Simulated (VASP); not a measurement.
# Sn3Te2 (Cmmm) in VASP: single point with PBE

Aim: the single point of Sn3Te2 with PBE.

Program: VASP 6.6.1. These are calculated values, not measurements. Logs are shortened: lines on timing, memory, paths and dates and some standing lists are left out, and cuts for length are marked.

### 1 The cell of the first run

Symmetry: Cmmm, No. 65, orthorhombic system. The conventional cell has a = 5.809 Å, b = 10.413 Å, c = 7.857 Å, α = 90.00°, β = 90.00°, γ = 90.00°. Within 3.9 Å of Sn (site symmetry m2m) lie 2 Te at 2.94 Å and 5 Sn at 3.09 to 3.57 Å. Sn (site symmetry mmm) has 6 Sn at 3.13 to 3.57 Å and 4 Te at 3.57 Å within 4.1 Å. Te (site symmetry mm2) has 4 Sn at 2.94 to 3.57 Å and 1 Te at 3.69 Å within 3.9 Å.

The cell was generated, and may not be a known phase.

### 2 Single point, PBE

Input file INCAR:

```
  ALGO = Normal
  EDIFF = 1E-6
  ENCUT = 500
  GGA = PE
  GGA_COMPAT = F
  ISIF = 2
  ISMEAR = 0
  LASPH = T
  LCHARG = F
  LREAL = F
  LWAVE = F
  NBANDS = 35
  NELM = 120
  PREC = Accurate
  SIGMA = 0.2
```

Input file KPOINTS:

```
k-points
0
Gamma
  4 4 3
```

Input file POSCAR:

```
Sn3Te2
1.0
    2.9046898648     -5.2063433348      0.0000000000
    2.9046898648      5.2063433348      0.0000000000
    0.0000000000      0.0000000000      7.8566069261
Sn Te
3 2
Direct
    0.8005898035      0.1994101965      0.5000000000
    0.1994101965      0.8005898035      0.5000000000
    0.5000000000      0.5000000000      0.5000000000
    0.0000000000      0.0000000000      0.2347902925
    0.0000000000      0.0000000000      0.7652097075
```

Potentials or basis: VASP PAW PBE potentials, release 64 (Sn_d, Te).

Command:

```sh
$ cat potpaw_PBE.64/Sn_d/POTCAR potpaw_PBE.64/Te/POTCAR > POTCAR
$ mpirun -np 1 vasp_std > vasp.out
```

OUTCAR:

```text
EDIFF = 1E-6
   ENCUT = 500
   GGA = PE
   ISIF = 2
   ISMEAR = 0
   LASPH = T
   LREAL = F
   NELM = 120
   PREC = Accurate

 ion  position               nearest neighbor table
   1  0.801  0.199  0.500-   4 2.94   5 2.94   2 3.09   2 3.09   3 3.13   3 3.57   3 3.57
   2  0.199  0.801  0.500-   4 2.94   5 2.94   1 3.09   1 3.09   3 3.13   3 3.57   3 3.57
   3  0.500  0.500  0.500-   1 3.13   2 3.13   2 3.57   1 3.57   2 3.57   1 3.57   4 3.57   5 3.57
                             4 3.57   5 3.57
   4  0.000  0.000  0.235-   1 2.94   2 2.94   3 3.57   3 3.57
   5  0.000  0.000  0.765-   1 2.94   2 2.94   3 3.57   3 3.57

  LATTYP: Found a base centered orthorhombic cell.
 ALAT       =     5.8093797296
 B/A-ratio  =     1.7923921579
 C/A-ratio  =     1.3524003064

  Lattice vectors:

 A1 = (   2.9046898648,  -5.2063433348,   0.0000000000)
 A2 = (   2.9046898648,   5.2063433348,   0.0000000000)
 A3 = (   0.0000000000,   0.0000000000,   7.8566069261)

Analysis of symmetry for initial positions (statically):
=====================================================================
 Subroutine PRICEL returns:
 Original cell was already a primitive cell.

 Routine SETGRP: Setting up the symmetry group for a
 base centered orthorhombic supercell.

 Subroutine GETGRP returns: Found  8 space group operations
 (whereof  8 operations were pure point group operations)
 out of a pool of  8 trial point group operations.

The static configuration has the point symmetry D_2h.

Analysis of symmetry for dynamics (positions and initial velocities):
=====================================================================
 Subroutine PRICEL returns:
 Original cell was already a primitive cell.

 Routine SETGRP: Setting up the symmetry group for a
 base centered orthorhombic supercell.

 Subroutine GETGRP returns: Found  8 space group operations
 (whereof  8 operations were pure point group operations)
 out of a pool of  8 trial point group operations.

The dynamic configuration has the point symmetry D_2h.

 Subroutine INISYM returns: Found  8 space group operations
 (whereof  8 operations are pure point group operations),
 and found     1 'primitive' translations

----------------------------------------------------------------------------------------

                                     Primitive cell

  volume of cell :     237.6280

  direct lattice vectors                    reciprocal lattice vectors
     2.904689865 -5.206343335  0.000000000     0.172135417 -0.096036694  0.000000000
     2.904689865  5.206343335  0.000000000     0.172135417  0.096036694  0.000000000
     0.000000000  0.000000000  7.856606926     0.000000000  0.000000000  0.127281409

  length of vectors
     5.961814668  5.961814668  7.856606926     0.197113288  0.197113288  0.127281409

  position of ions in fractional coordinates (direct lattice)
     0.800589804  0.199410196  0.500000000
     0.199410196  0.800589804  0.500000000
     0.500000000  0.500000000  0.500000000
     0.000000000  0.000000000  0.234790293
     0.000000000  0.000000000  0.765209707

  ion indices of the primitive-cell ions
   primitive index   ion index
                 1           1
                 2           2
                 3           3
                 4           4
                 5           5

----------------------------------------------------------------------------------------

 KPOINTS: k-points

Automatic generation of k-mesh.
 Grid dimensions read from file:
 generate k-points for:    4    4    3

 Generating k-lattice:

  Cartesian coordinates                     Fractional coordinates (reciprocal lattice)
     0.043033854 -0.024009173  0.000000000     0.250000000  0.000000000  0.000000000
     0.043033854  0.024009173  0.000000000     0.000000000  0.250000000  0.000000000
     0.000000000  0.000000000  0.042427136     0.000000000  0.000000000  0.333333333

  Length of vectors
     0.049278322  0.049278322  0.042427136

  Shift w.r.t. Gamma in fractional coordinates (k-lattice)
     0.000000000  0.000000000  0.000000000

 Subroutine IBZKPT returns following result:
 ===========================================

 Found     14 irreducible k-points:

 Following reciprocal coordinates:
            Coordinates               Weight
  0.000000  0.000000  0.000000      1.000000
  0.250000  0.000000  0.000000      4.000000
  0.500000  0.000000  0.000000      2.000000
  0.250000  0.250000  0.000000      2.000000
  0.500000  0.250000  0.000000      4.000000
 -0.250000  0.250000  0.000000      2.000000
  0.500000  0.500000  0.000000      1.000000
  0.000000  0.000000  0.333333      2.000000
  0.250000  0.000000  0.333333      8.000000
  0.500000  0.000000  0.333333      4.000000
  0.250000  0.250000  0.333333      4.000000
  0.500000  0.250000  0.333333      8.000000
 -0.250000  0.250000  0.333333      4.000000
  0.500000  0.500000  0.333333      2.000000
   k-points           NKPTS =     14   k-points in BZ     NKDIM =     14   number of bands    NBANDS=     35
   number of dos      NEDOS =    301   number of ions     NIONS =      5
   total plane-waves  NPLWV = 138240
   dimension x,y,z NGX =    48 NGY =   48 NGZ =   60
   dimension x,y,z NGXF=    96 NGYF=   96 NGZF=  120
   ions per type =               3   2
   NGX,Y,Z   is equivalent  to a cutoff of  13.38, 13.38, 12.70 a.u.
   NGXF,Y,Z  is equivalent  to a cutoff of  26.77, 26.77, 25.39 a.u.
 SYSTEM =  unknown system
   PREC   = accura    normal or accurate (medium, high low for compatibility)
   ISTART =      0    job   : 0-new  1-cont  2-samecut
   ICHARG =      2    charge: 1-file 2-atom 10-const
   ISPIN  =      1    spin polarized calculation?
   LNONCOLLINEAR =      F non collinear calculations
   LSORBIT =      F    spin-orbit coupling
   LASPH  =      T    aspherical Exc in radial PAW
   ENCUT  =  500.0 eV  36.75 Ry    6.06 a.u.  10.87 10.87 14.32*2*pi/ulx,y,z
   NELM   =    120;   NELMIN=  2; NELMDL= -5     # of ELM steps
   EDIFF  = 0.1E-05   stopping-criterion for ELM
   LREAL  =      F    real-space projection
[... 7 lines left out ...]
   TEBEG  =    0.0;   TEEND  =   0.0 temperature during run
   PSTRESS=    0.0 pullay stress
   NELECT =      54.0000    total number of electrons
   NUPDOWN=      -1.0000    fix difference up-down
   EMIN   =  10.00;   EMAX   =-10.00  energy-range for DOS
   EFERMI =   0.00;   METHOD = LEGACY
   ISMEAR =     0;   SIGMA  =   0.20  broadening in eV -4-tet -1-fermi 0-gaus
   EFERMI_NEDOS =   21; number of points for ismear=-14 and -15
   IALGO  =     38    algorithm
   IMIX   =      4    mixing-type and parameters
     AMIX     =   0.40;   BMIX     =  1.00
     AMIX_MAG =   1.60;   BMIX_MAG =  1.00
  volume/ion in A,a.u.               =      47.53       320.72
  Fermi-wavevector in a.u.,A,eV,Ry     =   0.999019  1.887871 13.579132  0.998038
  Thomas-Fermi vector in A             =   2.131281
   LORBIT       =      0    0 simple, 1 ext, 2 COOP (PROOUT), +10 PAW based schemes
   GGA     = PE    functional components
   LHFCALC =     F    Hartree Fock is set to
   AEXX    =    0.0000 exact exchange contribution
   IVDW    =     0    specifies the selected vdW correction
   LEPSILON=     F    determine dielectric tensor
   LRPA    =     F    only Hartree local field effects (RPA)
 non-spin polarized calculation
 Gauss-broadening in eV      SIGMA  =   0.20
  energy-cutoff  :      500.00
  volume of cell :      237.63
 maximum number of plane-waves:      6057
 NGX is ok and might be reduce to    48

 number of electron      53.9999987 magnetization

 Free energy of the ion-electron system (eV)
  ---------------------------------------------------
  ext. energy  EPLUGINS =         0.00000000
  ---------------------------------------------------
  free energy    TOTEN  =       -17.27708533 eV

  energy without entropy =      -17.20996367  energy(sigma->0) =      -17.24352450

 E-fermi :   3.1465     XC(G=0):  -7.1854

 val. band max:        3.1108990411   @ k =  -0.2500   0.2500   0.3333
 cond. band min:       3.1492063291   @ k =   0.5000   0.0000   0.0000
 fundamental gap:      0.0383072880
 Fermi energy:         3.1465315948

 k-point     1 :       0.0000    0.0000    0.0000
  band No.  band energies     occupation
      1     -18.9823      2.00000
      2     -18.9662      2.00000
      3     -18.9508      2.00000
      4     -18.9501      2.00000
      5     -18.9269      2.00000
      6     -18.7468      2.00000
[... 27 lines left out ...]
     34       6.6916      0.00000
     35       7.7297      0.00000

 k-point     2 :       0.2500    0.0000    0.0000
  band No.  band energies     occupation
      1     -18.9837      2.00000
      2     -18.9667      2.00000
      3     -18.9541      2.00000
      4     -18.9515      2.00000
      5     -18.9265      2.00000
      6     -18.7432      2.00000
[... 27 lines left out ...]
     34       6.9198      0.00000
     35       7.3935      0.00000

 k-point     3 :       0.5000    0.0000    0.0000
  band No.  band energies     occupation
      1     -18.9857      2.00000
      2     -18.9671      2.00000
      3     -18.9598      2.00000
      4     -18.9519      2.00000
      5     -18.9261      2.00000
      6     -18.7193      2.00000
[... 27 lines left out ...]
     34       6.4692      0.00000
     35       7.2998      0.00000
[... 343 lines left out ...]
 k-point    13 :      -0.2500    0.2500    0.3333
  band No.  band energies     occupation
      1     -18.9861      2.00000
      2     -18.9666      2.00000
      3     -18.9570      2.00000
      4     -18.9525      2.00000
      5     -18.9258      2.00000
      6     -18.7473      2.00000
[... 27 lines left out ...]
     34       7.6381      0.00000
     35       8.0802      0.00000

 k-point    14 :       0.5000    0.5000    0.3333
  band No.  band energies     occupation
      1     -18.9915      2.00000
      2     -18.9669      2.00000
      3     -18.9636      2.00000
      4     -18.9539      2.00000
      5     -18.9243      2.00000
      6     -18.7480      2.00000
[... 27 lines left out ...]
     34       6.3115      0.00000
     35       6.5263      0.00000

------------------------ aborting loop because EDIFF is reached ----------------------------------------

  FORCE on cell =-STRESS in cart. coord.  units (eV):
  Direction    XX          YY          ZZ          XY          YZ          ZX
  --------------------------------------------------------------------------------------
  -------------------------------------------------------------------------------------
  Total        0.0475815      0.1375752      0.4938715      0.0000000      0.0000000      0.0000000
  in kB        0.3208124      0.9275838      3.3298674      0.0000000      0.0000000      0.0000000
  external PRESSURE =       1.5260879 kB  Pullay stress =       0.0000000 kB

 VOLUME and BASIS-vectors are now :
 -----------------------------------------------------------------------------
  energy-cutoff  :      500.00
  volume of cell :      237.63
      direct lattice vectors                 reciprocal lattice vectors
     2.904689865 -5.206343335  0.000000000     0.172135417 -0.096036694  0.000000000
     2.904689865  5.206343335  0.000000000     0.172135417  0.096036694  0.000000000
     0.000000000  0.000000000  7.856606926     0.000000000  0.000000000  0.127281409

 POSITION                                       TOTAL-FORCE (eV/Angst)
 -----------------------------------------------------------------------------------
      2.90469     -3.12995      3.92830        -0.000000      0.052761      0.000000
      2.90469      3.12995      3.92830        -0.000000     -0.052761      0.000000
      2.90469      0.00000      3.92830        -0.000000     -0.000000      0.000000
      0.00000      0.00000      1.84466        -0.000000     -0.000000     -0.059837
      0.00000      0.00000      6.01195         0.000000     -0.000000      0.059837
 -----------------------------------------------------------------------------------
    total drift:                               -0.000000     -0.000000     -0.000000

  FREE ENERGIE OF THE ION-ELECTRON SYSTEM (eV)
  ---------------------------------------------------
  free  energy   TOTEN  =       -17.2770853291 eV

  energy  without entropy=      -17.2099636669  energy(sigma->0) =      -17.24352450
```

Run time: 1.9 min. Hardware: 1 thread of Intel Xeon 8481C, shared host; peak memory 0.41 GiB.

What came out:

| Quantity | Value |
| --- | --- |
| Free energy | -17.2771 eV |
| Pressure | 0.2 GPa |
| Largest force | 0.060 eV/Å |
| Band gap on the k mesh | zero (bands 27 and 28 overlap by 0.79 eV) |

Forces in eV/Å, atoms in the order of the input:
```
Sn   0.000  0.053  0.000
Sn   0.000 -0.053  0.000
Sn   0.000  0.000  0.000
Te   0.000  0.000 -0.060
Te   0.000  0.000  0.060
```

Caveat: semilocal functionals underestimate gaps, and a narrow one can read as zero; spin-orbit coupling is left out, which moves the levels of the heavy elements; this functional lacks dispersion, which binds layers or chains, so the pressure and a relaxed spacing across them are unreliable.

The gap in the log of VASP goes by the Fermi energy; the results here count the filled bands.